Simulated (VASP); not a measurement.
# SiF (Fm-3m) in VASP: further runs, part 2 of 2

VASP 6.6.1. The steps go on from the part before.

### 3 Single point, PBE, collinear spin

INCAR

```
SYSTEM = SiF
ALGO = Normal
EDIFF = 1E-6
ENCUT = 600
GGA = PE
GGA_COMPAT = .FALSE.
ISIF = 2
ISMEAR = 0
ISPIN = 2
LASPH = .TRUE.
LCHARG = .FALSE.
LORBIT = 11
LREAL = .FALSE.
LWAVE = .FALSE.
MAGMOM = 0 1
NBANDS = 16
NELM = 200
PREC = Accurate
SIGMA = 0.1
```

KPOINTS

```
k-points
0
G
  6 6 6
  0 0 0
```

POSCAR

```
SiF
1.0
    0.0000000000      2.3492127300      2.3492127300
    2.3492127300      0.0000000000      2.3492127300
    2.3492127300      2.3492127300      0.0000000000
Si F
1 1
Direct
    0.0000000000      0.0000000000      0.0000000000
    0.5000000000      0.5000000000      0.5000000000
```

Potentials or basis: VASP PAW PBE potentials, release 64 (Si, F).

On the command line:

```bash
$ cat potpaw_PBE.64/Si/POTCAR potpaw_PBE.64/F/POTCAR > POTCAR
$ mpirun -np 1 vasp_std > vasp.out
```

OUTCAR:

```text
SYSTEM = SiF
   EDIFF = 1E-6
   ENCUT = 600
   GGA = PE
   ISIF = 2
   ISMEAR = 0
   ISPIN = 2
   LASPH = .TRUE.
   LORBIT = 11
   LREAL = .FALSE.
   NELM = 200
   PREC = Accurate

 ion  position               nearest neighbor table
   1  0.000  0.000  0.000-   2 2.35   2 2.35   2 2.35   2 2.35   2 2.35   2 2.35
   2  0.500  0.500  0.500-   1 2.35   1 2.35   1 2.35   1 2.35   1 2.35   1 2.35

  LATTYP: Found a face centered cubic cell.
 ALAT       =     4.6984254600

  Lattice vectors:

 A1 = (   0.0000000000,   2.3492127300,   2.3492127300)
 A2 = (   2.3492127300,   0.0000000000,   2.3492127300)
 A3 = (   2.3492127300,   2.3492127300,   0.0000000000)

Analysis of symmetry for initial positions (statically):
=====================================================================
 Subroutine PRICEL returns:
 Original cell was already a primitive cell.

 Routine SETGRP: Setting up the symmetry group for a
 face centered cubic supercell.

 Subroutine GETGRP returns: Found 48 space group operations
 (whereof 48 operations were pure point group operations)
 out of a pool of 48 trial point group operations.

The static configuration has the point symmetry O_h .

Analysis of symmetry for dynamics (positions and initial velocities):
=====================================================================
 Subroutine PRICEL returns:
 Original cell was already a primitive cell.

 Routine SETGRP: Setting up the symmetry group for a
 face centered cubic supercell.

 Subroutine GETGRP returns: Found 48 space group operations
 (whereof 48 operations were pure point group operations)
 out of a pool of 48 trial point group operations.

The dynamic configuration has the point symmetry O_h .

Analysis of structural, dynamic, and magnetic symmetry:
=====================================================================
 Subroutine PRICEL returns:
 Original cell was already a primitive cell.

 Routine SETGRP: Setting up the symmetry group for a
 face centered cubic supercell.

[... 145 lines left out ...]

 E-fermi :   7.4251     XC(G=0): -10.5705

 val. band max:        7.3863283386   @ k =   0.5000   0.3333   0.1667
 cond. band min:       7.4474712412   @ k =   0.3333   0.0000   0.0000
 fundamental gap:      0.0611429026
 Fermi energy:         7.4250623285

 spin component 1

 k-point     1 :       0.0000    0.0000    0.0000
  band No.  band energies     occupation
      1     -18.7954      1.00000
      2      -1.4089      1.00000
      3       0.2477      1.00000
      4       0.2477      1.00000
      5       0.2477      1.00000
      6      12.9076      0.00000
[... 280 lines left out ...]
      2      -1.8564      1.00000
      3      -1.3017      1.00000
      4      -1.0430      1.00000
      5       3.1318      1.00000
      6       8.4302      0.00000
[... 8 lines left out ...]
     15      30.3261      0.00000
     16      30.5218      0.00000
 Fermi energy:         7.4250623285

 spin component 2

 k-point     1 :       0.0000    0.0000    0.0000
  band No.  band energies     occupation
      1     -18.7955      1.00000
      2      -1.4089      1.00000
      3       0.2477      1.00000
      4       0.2477      1.00000
      5       0.2477      1.00000
      6      12.9076      0.00000
[... 281 lines left out ...]
      3      -1.3017      1.00000
      4      -1.0430      1.00000
      5       3.1318      1.00000
      6       8.4302      0.00000
[... 8 lines left out ...]
     15      30.3261      0.00000
     16      30.5218      0.00000

------------------------ aborting loop because EDIFF is reached ----------------------------------------

  FORCE on cell =-STRESS in cart. coord.  units (eV):
  Direction    XX          YY          ZZ          XY          YZ          ZX
  --------------------------------------------------------------------------------------
  -------------------------------------------------------------------------------------
  Total        3.3627515      3.3627515      3.3627515     -0.0000000     -0.0000000      0.0000000
  in kB      207.7821923    207.7821923    207.7821923     -0.0000000     -0.0000000      0.0000000
  external PRESSURE =     207.7821923 kB  Pullay stress =       0.0000000 kB

 VOLUME and BASIS-vectors are now :
 -----------------------------------------------------------------------------
  energy-cutoff  :      600.00
  volume of cell :       25.93
      direct lattice vectors                 reciprocal lattice vectors
     0.000000000  2.349212730  2.349212730    -0.212837260  0.212837260  0.212837260
     2.349212730  0.000000000  2.349212730     0.212837260 -0.212837260  0.212837260
     2.349212730  2.349212730  0.000000000     0.212837260  0.212837260 -0.212837260

 POSITION                                       TOTAL-FORCE (eV/Angst)
 -----------------------------------------------------------------------------------
      0.00000      0.00000      0.00000        -0.000000      0.000000      0.000000
      2.34921      2.34921      2.34921         0.000000     -0.000000     -0.000000
 -----------------------------------------------------------------------------------
    total drift:                                0.000000      0.000000      0.000000

  FREE ENERGIE OF THE ION-ELECTRON SYSTEM (eV)
  ---------------------------------------------------
  free  energy   TOTEN  =        -7.4185496838 eV

  energy  without entropy=       -7.4111675618  energy(sigma->0) =       -7.41485862

 total charge

# of ion       s       p       d       tot
------------------------------------------
    1        1.041   0.457   0.000   1.498
    2        1.786   4.247   0.000   6.033
--------------------------------------------------
tot          2.827   4.704   0.000   7.531

 magnetization (x)

# of ion       s       p       d       tot
------------------------------------------
    1       -0.000  -0.000   0.000  -0.000
    2       -0.000  -0.000   0.000  -0.000
--------------------------------------------------
tot         -0.000  -0.000   0.000  -0.000
```

stdout:

```text
POSCAR found type information on POSCAR SiF
 POSCAR found :  2 types and       2 ions
 scaLAPACK will be used
 LDA part: xc-table for (Slater+PW92), standard interpolation
 POSCAR, INCAR and KPOINTS ok, starting setup
 FFT: planning ... GRIDC
 FFT: planning ... GRID_SOFT
 FFT: planning ... GRID
 WAVECAR not read
 entering main loop
```

It used 15 s of CPU time on 1 thread of Intel Xeon 8481C, with other jobs on the host.

Results:

- Free energy: -7.4185 eV
- Pressure: 20.8 GPa
- Net moment: 0.00 μB per cell
- Valence electrons inside the program's atomic spheres: Si 1.50; F 6.03

Levels at points of the mesh, in eV from the Fermi level:
Spin up:
```
           k point  band 3  band 4  band 5  band 6  band 7  band 8
(0.00, 0.00, 0.00)   -7.18   -7.18   -7.18    5.48    5.48    5.48
(0.50, 0.00, 0.00)   -7.32   -7.32   -2.60   -2.22    2.78    2.78
(0.50, 0.50, 0.00)   -8.00   -8.00   -5.80    0.91    3.24    3.59
```
Spin down:
```
           k point  band 2  band 3  band 4  band 5  band 6  band 7  band 8  band 9
(0.00, 0.00, 0.00)   -8.83   -7.18   -7.18   -7.18    5.48    5.48    5.48    7.98
(0.50, 0.00, 0.00)  -10.95   -7.32   -7.32   -2.60   -2.22    2.78    2.78    7.86
(0.50, 0.50, 0.00)   -9.64   -8.00   -8.00   -5.80    0.91    3.24    3.59    3.59
```

Caveat: the k points lie up to 0.39 Å⁻¹ apart.

### 4 Single point, PBE, collinear spin

This run uses another cell than the first one, of 15.90 Å³/atom.

INCAR

```
SYSTEM = SiF
ALGO = Normal
EDIFF = 1E-6
ENCUT = 600
GGA = PE
GGA_COMPAT = .False.
ISIF = 2
ISMEAR = 0
ISPIN = 2
LASPH = .True.
LCHARG = .True.
LELF = .True.
LORBIT = 11
LREAL = .False.
LVHAR = .True.
LWAVE = .False.
MAGMOM = 0 1
NBANDS = 16
NELM = 200
PREC = Accurate
SIGMA = 0.1
```

KPOINTS

```
k-points
0
Gamma
  6 6 6
  0 0 0
```

POSCAR

```
SiF
1.0
    0.0000000000      2.5147797831      2.5147797831
    2.5147797831      0.0000000000      2.5147797831
    2.5147797831      2.5147797831      0.0000000000
Si F
1 1
Direct
    0.0000000000      0.0000000000      0.0000000000
    0.5000000000      0.5000000000      0.5000000000
```

On the command line:

```bash
$ cat potpaw_PBE.64/Si/POTCAR potpaw_PBE.64/F/POTCAR > POTCAR
$ mpirun -np 1 vasp_std > vasp.out
```

It took 24 s on 1 thread of Intel Xeon 8481C, shared host; peak memory 0.16 GiB.

The run converged. Its results:

* Free energy: -7.7428 eV
* Pressure: -0.2 GPa
* Net moment: 0.00 μB per cell
* Valence electrons inside the program's atomic spheres: Si 1.44; F 6.00

Levels at points of the mesh, in eV from the Fermi level:
Spin up:
| k point | band 1 | band 2 | band 3 | band 4 | band 5 | band 6 | band 7 | band 8 | band 9 | band 10 |
| --- | --- | --- | --- | --- | --- | --- | --- | --- | --- | --- |
| (0.00, 0.00, 0.00) | -24.60 | -8.30 | -5.86 | -5.86 | -5.86 | 4.36 | 4.36 | 4.36 | 8.15 | 8.15 |
| (0.50, 0.00, 0.00) | -24.44 | -9.28 | -5.94 | -5.94 | -2.64 | -2.01 | 2.43 | 2.43 | 7.48 | 10.63 |
| (0.50, 0.50, 0.00) | -24.39 | -7.73 | -6.48 | -6.48 | -5.91 | 0.79 | 2.91 | 2.91 | 4.09 | 9.58 |
Spin down:
```
           k point  band 3  band 4  band 5  band 6  band 7  band 8
(0.00, 0.00, 0.00)   -5.86   -5.86   -5.86    4.36    4.36    4.36
(0.50, 0.00, 0.00)   -5.94   -5.94   -2.64   -2.01    2.43    2.43
(0.50, 0.50, 0.00)   -6.48   -6.48   -5.91    0.79    2.91    2.91
```

Caveat: the k points lie up to 0.36 Å⁻¹ apart.

### 5 Single point, PBE

This run uses another cell than the first one, of 15.90 Å³/atom.

INCAR

```
PREC     = Accurate       # precision mode
ENCUT    = 600            # plane-wave cutoff, eV
EDIFF    = 1E-6           # SCF threshold, eV
ISMEAR   = 0              # smearing method
SIGMA    = 0.1            # smearing width, eV
LREAL    = False          # projectors in reciprocal space
LASPH    = True           # aspherical terms in the spheres
NELM     = 120            # most SCF steps
ALGO     = Normal         # electronic algorithm
ISIF     = 2              # what is computed and relaxed
LWAVE    = False          # write WAVECAR
LCHARG   = False          # write CHGCAR
GGA      = PE             # functional
NBANDS   = 12             # bands
GGA_COMPAT= False
```

KPOINTS

```
Automatic mesh
0
Gamma
  6 6 6
```

POSCAR is that of step 4.

On the command line:

```bash
$ cat potpaw_PBE.64/Si/POTCAR potpaw_PBE.64/F/POTCAR > POTCAR
$ mpirun -np 1 vasp_std > vasp.out
```

It took 4.4 s on 1 thread of Intel Xeon (Emerald Rapids), shared host; peak memory 0.15 GiB.

The run converged. Its results:

* Free energy: -7.7428 eV
* Pressure: -0.2 GPa
* Band gap on the k mesh: zero (an odd number of electrons rules out a gap without spin polarisation)

Levels at points of the mesh, in eV from the Fermi level:
```csv
k point,band 1,band 2,band 3,band 4,band 5,band 6,band 7,band 8,band 9,band 10
"(0.00, 0.00, 0.00)",-24.60,-8.30,-5.86,-5.86,-5.86,4.36,4.36,4.36,8.15,8.15
"(0.50, 0.00, 0.00)",-24.44,-9.28,-5.94,-5.94,-2.64,-2.01,2.43,2.43,7.48,10.63
"(0.50, 0.50, 0.00)",-24.39,-7.73,-6.48,-6.48,-5.91,0.79,2.91,2.91,4.09,9.58
```

Caveat: the k points lie up to 0.36 Å⁻¹ apart, too coarse for converged energies and pressures of a metal; an odd number of electrons without spin polarisation forces a metal; a magnetic or distorted state may lie lower.

### 6 Overview

| task | spin | cell | gap on the mesh (eV) | pressure (GPa) | moment (μB) |
| --- | --- | --- | --- | --- | --- |
| relaxation of cell and atoms | off | relaxed from a = 3.322 Å, angles 60.0°, 2 atoms | none | 0.1 | - |
| single point | collinear | a = 3.322 Å, angles 60.0°, 2 atoms | none | 20.8 | 0.00 |
| single point | collinear | a = 3.556 Å, angles 60.0°, 2 atoms | none | -0.2 | 0.00 |
| single point | off | a = 3.556 Å, angles 60.0°, 2 atoms | none | -0.2 | - |

Alike in all rows: level PBE; potentials or basis VASP PAW PBE potentials, release 64 (Si, F); k mesh 6 × 6 × 6; cutoff (eV) 600; smearing gaussian 0.1 eV.

Caveats: all runs use coarse meshes; an odd number of electrons without spin polarisation forces a metal (at least some runs); a magnetic or distorted state may lie lower (at least some runs); the volume moved by over 15 % at a fixed basis, so the end points are rough (at least some runs).

Total energies depend on the potentials used, so only differences within one code and one set of settings carry meaning.

The gap in the log of VASP goes by the Fermi energy; the results here count the filled bands.